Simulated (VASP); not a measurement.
Here is a VASP 6.6.1 calculation.

The input INCAR:

```
SYSTEM = Si7Sn
PREC = Accurate
ENCUT = 500
EDIFF = 1E-6
ISMEAR = -1
SIGMA = 0.05
LREAL = Auto
LASPH = .True.
NELM = 120
ALGO = Normal
ISIF = 2
LWAVE = .False.
LCHARG = .True.
GGA = PS
LELF = .True.
LVHAR = .True.
NBANDS = 206
GGA_COMPAT = .False.
```

KPOINTS

```
Automatic mesh
0
Gamma
  1 1 1
  0.5 0.5 0.5
```

File POSCAR:

```
Si7Sn
1.0
   11.1444447828      0.0000000000      0.0000000000
    0.0000000000     11.1444447828      0.0000000000
    0.0000000000      0.0000000000     11.1444447828
Si Sn
56 8
Direct
    0.0003540000      0.0009000000      0.9991240000
    0.9952340000      0.0107500000      0.5082320000
    0.9893110000      0.4919720000      0.9909230000
    0.0047220000      0.5024320000      0.5002840000
    0.5121280000      0.9903970000      0.0032040000
    0.4946440000      0.9794040000      0.5002230000
    0.4987290000      0.5054390000      0.9980070000
    0.4972330000      0.5038660000      0.5029750000
    0.1213290000      0.1283950000      0.1204120000
    0.1202080000      0.1296080000      0.6287120000
    0.1262000000      0.6241920000      0.6270080000
    0.6391160000      0.1168970000      0.1144880000
    0.6247050000      0.6264230000      0.1230790000
    0.6174890000      0.6178680000      0.6345680000
    0.2373460000      0.2620040000      0.0056720000
    0.2393690000      0.2583780000      0.5125150000
    0.2592090000      0.7587040000      0.9889220000
    0.2570560000      0.7389510000      0.5073910000
    0.7523450000      0.2484630000      0.9960560000
    0.7500990000      0.7473640000      0.9999460000
    0.3669600000      0.3868600000      0.1170820000
    0.3707610000      0.3824300000      0.6259090000
    0.3798320000      0.8732390000      0.1196370000
    0.3741470000      0.8646070000      0.6280590000
    0.8720280000      0.3707520000      0.1237260000
    0.8862140000      0.3862150000      0.6347520000
    0.8713950000      0.8747620000      0.1209360000
    0.8842270000      0.8816600000      0.6361070000
    0.2470500000      0.9981590000      0.2292590000
    0.2420860000      0.9934790000      0.7398560000
    0.2558160000      0.4954290000      0.2605490000
    0.2479980000      0.5025730000      0.7524820000
    0.7525220000      0.9981650000      0.2456230000
    0.7593340000      0.9921630000      0.7651560000
    0.7514110000      0.5035240000      0.2437470000
    0.7499680000      0.5018360000      0.7541700000
    0.3785510000      0.6243500000      0.3776060000
    0.3762860000      0.6271120000      0.8723060000
    0.8827650000      0.1185460000      0.3646440000
    0.8785200000      0.1264370000      0.8772900000
    0.8795840000      0.6153460000      0.3683030000
    0.8726550000      0.6263580000      0.8739320000
    0.0022060000      0.2487410000      0.2481050000
    0.0010480000      0.2507240000      0.7536280000
    0.9841920000      0.7491020000      0.2472410000
    0.0031660000      0.7485990000      0.7525660000
    0.4979190000      0.2682200000      0.7516530000
    0.4974730000      0.7478190000      0.2466140000
    0.5008170000      0.7481690000      0.7532870000
    0.1237480000      0.3738120000      0.3783380000
    0.1211910000      0.3763380000      0.8729770000
    0.1248100000      0.8760730000      0.8726350000
    0.6258190000      0.3979100000      0.3727120000
    0.6266590000      0.3792940000      0.8785260000
    0.6185740000      0.8776200000      0.3632770000
    0.6291000000      0.8674270000      0.8768990000
    0.1257600000      0.6244280000      0.1206800000
    0.6211900000      0.1167060000      0.6320750000
    0.7600860000      0.2604250000      0.4924880000
    0.7504290000      0.7494450000      0.5012690000
    0.3646040000      0.1208450000      0.3802370000
    0.3717160000      0.1262980000      0.8784690000
    0.5084320000      0.2571510000      0.2385580000
    0.1234490000      0.8735100000      0.3769610000
```

Potentials or basis: VASP PAW PBE potentials, release 64 (Si, Sn_d).

The run is started by

```sh
$ cat potpaw_PBE.64/Si/POTCAR potpaw_PBE.64/Sn_d/POTCAR > POTCAR
$ mpirun -np 1 vasp_std > vasp.out
```

Q: What does it give for the band gap on the k mesh?

A: 1.34 eV.

Q: Estimate the pressure.

A: 0.0 GPa.

Q: What does it give for the largest force?

A: 0.025 eV/Å.

Forces in eV/Å, atoms in the order of the input:
```
Si  -0.007 -0.010  0.003
Si   0.008 -0.006 -0.005
Si   0.008  0.004  0.007
Si  -0.005 -0.005 -0.004
Si  -0.003  0.007 -0.005
Si   0.000  0.012  0.006
Si  -0.002 -0.002  0.005
Si   0.007  0.003  0.004
Si  -0.001 -0.002 -0.007
Si  -0.002  0.004  0.003
Si  -0.005 -0.001 -0.002
Si  -0.005  0.014  0.007
Si   0.001 -0.005  0.005
Si   0.010  0.007 -0.004
Si   0.002 -0.002 -0.003
Si   0.010 -0.002  0.001
Si  -0.007 -0.005  0.009
Si  -0.005  0.005 -0.007
Si  -0.003  0.007  0.001
Si   0.000 -0.001  0.000
Si   0.016 -0.013  0.006
Si   0.003  0.004 -0.008
Si  -0.003 -0.003 -0.003
Si  -0.003 -0.006  0.002
Si   0.000  0.004  0.001
Si  -0.004 -0.007 -0.002
Si  -0.002 -0.008 -0.005
Si  -0.007 -0.005 -0.009
Si   0.003  0.002  0.014
Si   0.006  0.007 -0.002
Si  -0.007  0.006 -0.011
Si   0.001 -0.004  0.001
Si   0.000  0.001  0.004
Si  -0.010  0.004 -0.001
Si   0.004 -0.006 -0.007
Si   0.003  0.000 -0.007
Si  -0.005 -0.001 -0.003
Si  -0.005 -0.007  0.001
Si  -0.010  0.005  0.011
Si  -0.001  0.006  0.000
Si  -0.006  0.013  0.015
Si   0.005  0.004  0.005
Si   0.000  0.010  0.001
Si   0.000 -0.004 -0.003
Si   0.022  0.008 -0.008
Si  -0.004 -0.003 -0.006
Si  -0.003 -0.016  0.001
Si  -0.003 -0.001 -0.001
Si  -0.005  0.003  0.000
Si   0.003  0.000 -0.005
Si   0.002  0.001 -0.008
Si   0.000 -0.005  0.010
Si   0.000 -0.014  0.006
Si   0.008  0.004  0.007
Si   0.018 -0.004  0.004
Si  -0.006 -0.001 -0.006
Sn  -0.012  0.001  0.006
Sn  -0.005 -0.009  0.003
Sn   0.007  0.012 -0.006
Sn   0.001 -0.006  0.002
Sn  -0.004 -0.003  0.003
Sn   0.003  0.001  0.000
Sn   0.000  0.008 -0.007
Sn  -0.002  0.000 -0.011
```

Caveat: the k points lie up to 0.56 Å⁻¹ apart; the PAW data sets were made with another functional, which shifts forces and pressure a little; spin-orbit coupling is left out, which moves the levels of the heavy elements; a shifted mesh leaves out Γ, where band edges can lie. A k mesh can miss the band edges.

Run time: the PBEsol single point behind this (64 atoms in its input) took 10 min on one MPI rank of Intel Xeon 8259CL. The host was shared with other jobs.
